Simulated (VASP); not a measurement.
# TiC (Fm-3m) in VASP: single point with PBE

Aim: the single point of TiC with PBE.

All numbers are computed with VASP 6.6.1; they aren't measurements. Logs are shortened: lines on timing, memory, paths and dates and some standing lists are left out, and cuts for length are marked.

### Step 1. The cell of the first run

The structure is cubic, space group Fm-3m (No. 225). Conventional cell: a = 4.319 Å, b = 4.319 Å, c = 4.319 Å, α = 90.00°, β = 90.00°, γ = 90.00°. Within 2.9 Å of Ti (site symmetry m-3m) lie 6 C at 2.16 Å. Within 2.9 Å of C (site symmetry m-3m) lie 6 Ti at 2.16 Å.

### Step 2. Single point, PBE

File INCAR:

```
PREC     = Accurate       # precision mode
ENCUT    = 600            # plane-wave cutoff, eV
EDIFF    = 1E-6           # SCF threshold, eV
ISMEAR   = -1             # smearing method
SIGMA    = 0.02           # smearing width, eV
LREAL    = False          # projectors in reciprocal space
LASPH    = True           # aspherical terms in the spheres
NELM     = 120            # most SCF steps
ALGO     = Normal         # electronic algorithm
ISIF     = 2              # what is computed and relaxed
LWAVE    = False          # write WAVECAR
LCHARG   = True           # write CHGCAR
GGA      = PE             # functional
LELF     = True           # ELF
LVHAR    = True         
NBANDS   = 15             # bands
GGA_COMPAT= False
```

File KPOINTS:

```
Automatic mesh
0
Gamma
  11 11 11
```

File POSCAR:

```
TiC
1.0
    0.0000000000      2.1593000000      2.1593000000
    2.1593000000      0.0000000000      2.1593000000
    2.1593000000      2.1593000000      0.0000000000
Ti C
1 1
Direct
    0.0000000000      0.0000000000      0.0000000000
    0.5000000000      0.5000000000      0.5000000000
```

Potentials or basis: VASP PAW PBE potentials, release 64 (Ti_sv, C).

Launch:

```
> cat potpaw_PBE.64/Ti_sv/POTCAR potpaw_PBE.64/C/POTCAR > POTCAR
> mpirun -np 1 vasp_std > vasp.out
```

OUTCAR:

```text
PREC = Accurate
   ENCUT = 600
   EDIFF = 1E-6
   ISMEAR = -1
   LREAL = False
   LASPH = True
   NELM = 120
   ISIF = 2
   GGA = PE

 ion  position               nearest neighbor table
   1  0.000  0.000  0.000-   2 2.16   2 2.16   2 2.16   2 2.16   2 2.16   2 2.16
   2  0.500  0.500  0.500-   1 2.16   1 2.16   1 2.16   1 2.16   1 2.16   1 2.16

  LATTYP: Found a face centered cubic cell.
 ALAT       =     4.3186000000

  Lattice vectors:

 A1 = (   0.0000000000,   2.1593000000,   2.1593000000)
 A2 = (   2.1593000000,   0.0000000000,   2.1593000000)
 A3 = (   2.1593000000,   2.1593000000,   0.0000000000)

Analysis of symmetry for initial positions (statically):
=====================================================================
 Subroutine PRICEL returns:
 Original cell was already a primitive cell.

 Routine SETGRP: Setting up the symmetry group for a
 face centered cubic supercell.

 Subroutine GETGRP returns: Found 48 space group operations
 (whereof 48 operations were pure point group operations)
 out of a pool of 48 trial point group operations.

The static configuration has the point symmetry O_h .

Analysis of symmetry for dynamics (positions and initial velocities):
=====================================================================
 Subroutine PRICEL returns:
 Original cell was already a primitive cell.

 Routine SETGRP: Setting up the symmetry group for a
 face centered cubic supercell.

 Subroutine GETGRP returns: Found 48 space group operations
 (whereof 48 operations were pure point group operations)
 out of a pool of 48 trial point group operations.

The dynamic configuration has the point symmetry O_h .

 Subroutine INISYM returns: Found 48 space group operations
 (whereof 48 operations are pure point group operations),
 and found     1 'primitive' translations

----------------------------------------------------------------------------------------

                                     Primitive cell

  volume of cell :      20.1358

  direct lattice vectors                    reciprocal lattice vectors
     0.000000000  2.159300000  2.159300000    -0.231556523  0.231556523  0.231556523
     2.159300000  0.000000000  2.159300000     0.231556523 -0.231556523  0.231556523
     2.159300000  2.159300000  0.000000000     0.231556523  0.231556523 -0.231556523

  length of vectors
     3.053711345  3.053711345  3.053711345     0.401067663  0.401067663  0.401067663

  position of ions in fractional coordinates (direct lattice)
     0.000000000  0.000000000  0.000000000
     0.500000000  0.500000000  0.500000000

  ion indices of the primitive-cell ions
   primitive index   ion index
                 1           1
                 2           2

----------------------------------------------------------------------------------------

 KPOINTS: Automatic mesh

Automatic generation of k-mesh.
 Grid dimensions read from file:
 generate k-points for:   11   11   11

 Generating k-lattice:

  Cartesian coordinates                     Fractional coordinates (reciprocal lattice)
    -0.021050593  0.021050593  0.021050593     0.090909091  0.000000000  0.000000000
     0.021050593 -0.021050593  0.021050593     0.000000000  0.090909091  0.000000000
     0.021050593  0.021050593 -0.021050593     0.000000000  0.000000000  0.090909091

  Length of vectors
     0.036460697  0.036460697  0.036460697

  Shift w.r.t. Gamma in fractional coordinates (k-lattice)
     0.000000000  0.000000000  0.000000000

 Subroutine IBZKPT returns following result:
 ===========================================

 Found     56 irreducible k-points:

 Following reciprocal coordinates:
            Coordinates               Weight
  0.000000  0.000000  0.000000      1.000000
  0.090909  0.000000  0.000000      8.000000
  0.181818  0.000000  0.000000      8.000000
  0.272727  0.000000  0.000000      8.000000
  0.363636  0.000000  0.000000      8.000000
  0.454545  0.000000  0.000000      8.000000
[... 16 lines left out ...]
 -0.272727  0.181818  0.000000     24.000000
 -0.181818  0.181818  0.000000     12.000000
 [... further k-points ...]
   k-points           NKPTS =     56   k-points in BZ     NKDIM =     56   number of bands    NBANDS=     15
   number of dos      NEDOS =    301   number of ions     NIONS =      2
   total plane-waves  NPLWV =  13824
   dimension x,y,z NGX =    24 NGY =   24 NGZ =   24
   dimension x,y,z NGXF=    48 NGYF=   48 NGZF=   48
   ions per type =               1   1
   NGX,Y,Z   is equivalent  to a cutoff of  13.07, 13.07, 13.07 a.u.
   NGXF,Y,Z  is equivalent  to a cutoff of  26.13, 26.13, 26.13 a.u.
 SYSTEM =  unknown system
   PREC   = accura    normal or accurate (medium, high low for compatibility)
   ISTART =      0    job   : 0-new  1-cont  2-samecut
   ICHARG =      2    charge: 1-file 2-atom 10-const
   ISPIN  =      1    spin polarized calculation?
   LNONCOLLINEAR =      F non collinear calculations
   LSORBIT =      F    spin-orbit coupling
   LASPH  =      T    aspherical Exc in radial PAW
   ENCUT  =  600.0 eV  44.10 Ry    6.64 a.u.   6.10  6.10  6.10*2*pi/ulx,y,z
   NELM   =    120;   NELMIN=  2; NELMDL= -5     # of ELM steps
   EDIFF  = 0.1E-05   stopping-criterion for ELM
   LREAL  =      F    real-space projection
   EDIFFG = 0.1E-04   stopping-criterion for IOM
   NSW    =      0    number of steps for IOM
   IBRION =     -1    ionic relax: 0-MD 1-quasi-New 2-CG
   NFREE  =      0    steps in history (QN), initial steepest desc. (CG)
   ISIF   =      2    stress and relaxation
   ISYM   =      2    0-nonsym 1-usesym 2-fastsym
   POTIM  = 0.5000    time-step for ionic-motion
   TEBEG  =    0.0;   TEEND  =   0.0 temperature during run
   PSTRESS=    0.0 pullay stress
   NELECT =      16.0000    total number of electrons
   NUPDOWN=      -1.0000    fix difference up-down
   EMIN   =  10.00;   EMAX   =-10.00  energy-range for DOS
   EFERMI =   0.00;   METHOD = LEGACY
   ISMEAR =    -1;   SIGMA  =   0.02  broadening in eV -4-tet -1-fermi 0-gaus
   EFERMI_NEDOS =   21; number of points for ismear=-14 and -15
   IALGO  =     38    algorithm
   IMIX   =      4    mixing-type and parameters
     AMIX     =   0.40;   BMIX     =  1.00
     AMIX_MAG =   1.60;   BMIX_MAG =  1.00
  volume/ion in A,a.u.               =      10.07        67.94
  Fermi-wavevector in a.u.,A,eV,Ry     =   1.516323  2.865436 31.283015  2.299237
  Thomas-Fermi vector in A             =   2.625728
   LORBIT       =      0    0 simple, 1 ext, 2 COOP (PROOUT), +10 PAW based schemes
   GGA     = PE    functional components
   LHFCALC =     F    Hartree Fock is set to
   AEXX    =    0.0000 exact exchange contribution
   IVDW    =     0    specifies the selected vdW correction
   LEPSILON=     F    determine dielectric tensor
   LRPA    =     F    only Hartree local field effects (RPA)
 non-spin polarized calculation
  energy-cutoff  :      600.00
  volume of cell :       20.14
 maximum number of plane-waves:       684
   NGX = 13   NGY = 13   NGZ = 13

 number of electron      16.0000002 magnetization

 Free energy of the ion-electron system (eV)
  ---------------------------------------------------
  ext. energy  EPLUGINS =         0.00000000
  ---------------------------------------------------
  free energy    TOTEN  =       -18.70784376 eV

  energy without entropy =      -18.70720524  energy(sigma->0) =      -18.70752450

 E-fermi :   9.6382     XC(G=0): -12.7441

 val. band max:        9.4513783612   @ k =   0.4545   0.4545   0.0000
 cond. band min:       9.6708260954   @ k =   0.0909   0.0000   0.0000
 fundamental gap:      0.2194477343
 Fermi energy:         9.6382358571

 k-point     1 :       0.0000    0.0000    0.0000
  band No.  band energies     occupation
      1     -47.0485      2.00000
      2     -23.0683      2.00000
      3     -23.0683      2.00000
      4     -23.0683      2.00000
      5      -2.9207      2.00000
      6      10.2125      0.00000
      7      10.2125      0.00000
      8      10.2125      0.00000
      9      11.2061      0.00000
     10      11.2061      0.00000
     11      11.2061      0.00000
     12      11.2473      0.00000
     13      11.2473      0.00000
     14      20.1314      0.00000
     15      23.5854      0.00000

 k-point     2 :       0.0909    0.0000    0.0000
  band No.  band energies     occupation
      1     -47.0426      2.00000
      2     -23.1105      2.00000
      3     -23.0722      2.00000
      4     -23.0722      2.00000
      5      -2.7328      2.00000
      6       9.3918      1.99999
      7       9.6708      0.32779
      8       9.6708      0.32778
      9      10.5421      0.00000
     10      10.5421      0.00000
     11      11.6066      0.00000
     12      12.7267      0.00000
     13      12.7267      0.00000
     14      20.4517      0.00000
     15      23.6504      0.00000

 k-point     3 :       0.1818    0.0000    0.0000
  band No.  band energies     occupation
      1     -47.0265      2.00000
      2     -23.2223      2.00000
      3     -23.0828      2.00000
      4     -23.0828      2.00000
      5      -2.1932      2.00000
      6       7.9447      2.00000
      7       8.5267      2.00000
      8       8.5267      2.00000
      9      10.8897      0.00000
     10      10.8897      0.00000
     11      12.0491      0.00000
     12      14.2913      0.00000
     13      14.2913      0.00000
     14      20.9660      0.00000
     15      23.6495      0.00000
[... 343 lines left out ...]
 k-point    23 :      -0.2727    0.1818    0.0000
  band No.  band energies     occupation
      1     -46.9803      2.00000
      2     -23.4325      2.00000
      3     -23.2188      2.00000
      4     -23.1071      2.00000
      5      -0.4343      2.00000
      6       5.2652      2.00000
      7       6.9624      2.00000
      8       7.0170      2.00000
      9      11.5500      0.00000
     10      12.5113      0.00000
     11      13.3285      0.00000
     12      14.6998      0.00000
     13      17.5070      0.00000
     14      20.6607      0.00000
     15      23.2101      0.00000

 k-point    24 :      -0.1818    0.1818    0.0000
  band No.  band energies     occupation
      1     -46.9983      2.00000
      2     -23.3489      2.00000
      3     -23.1787      2.00000
      4     -23.0885      2.00000
      5      -1.1832      2.00000
      6       6.2497      2.00000
      7       7.3310      2.00000
      8       7.5675      2.00000
      9      11.0764      0.00000
     10      12.1978      0.00000
     11      13.1202      0.00000
     12      13.9292      0.00000
     13      16.8391      0.00000
     14      21.3995      0.00000
     15      23.0796      0.00000

 [... further k-points ...]

------------------------ aborting loop because EDIFF is reached ----------------------------------------

  FORCE on cell =-STRESS in cart. coord.  units (eV):
  Direction    XX          YY          ZZ          XY          YZ          ZX
  --------------------------------------------------------------------------------------
  -------------------------------------------------------------------------------------
  Total        0.3369097      0.3369097      0.3369097      0.0000000      0.0000000     -0.0000000
  in kB       26.8074246     26.8074246     26.8074246      0.0000000      0.0000000     -0.0000000
  external PRESSURE =      26.8074246 kB  Pullay stress =       0.0000000 kB

 VOLUME and BASIS-vectors are now :
 -----------------------------------------------------------------------------
  energy-cutoff  :      600.00
  volume of cell :       20.14
      direct lattice vectors                 reciprocal lattice vectors
     0.000000000  2.159300000  2.159300000    -0.231556523  0.231556523  0.231556523
     2.159300000  0.000000000  2.159300000     0.231556523 -0.231556523  0.231556523
     2.159300000  2.159300000  0.000000000     0.231556523  0.231556523 -0.231556523

 POSITION                                       TOTAL-FORCE (eV/Angst)
 -----------------------------------------------------------------------------------
      0.00000      0.00000      0.00000         0.000000      0.000000     -0.000000
      2.15930      2.15930      2.15930        -0.000000     -0.000000      0.000000
 -----------------------------------------------------------------------------------
    total drift:                                0.000000     -0.000000     -0.000000

  FREE ENERGIE OF THE ION-ELECTRON SYSTEM (eV)
  ---------------------------------------------------
  free  energy   TOTEN  =       -18.7078437569 eV

  energy  without entropy=      -18.7072052426  energy(sigma->0) =      -18.70752450
```

Run time: 22 s. Hardware: 1 thread of Intel Xeon 8259CL, shared host; peak memory 0.15 GiB.

What came out:

```yaml
Free_energy: -18.7078 eV
Pressure: 2.7 GPa
Band_gap_on_the_k_mesh: zero (bands 8 and 9 overlap by 1.11 eV)
```

The gap in the log of VASP goes by the Fermi energy; the results here count the filled bands.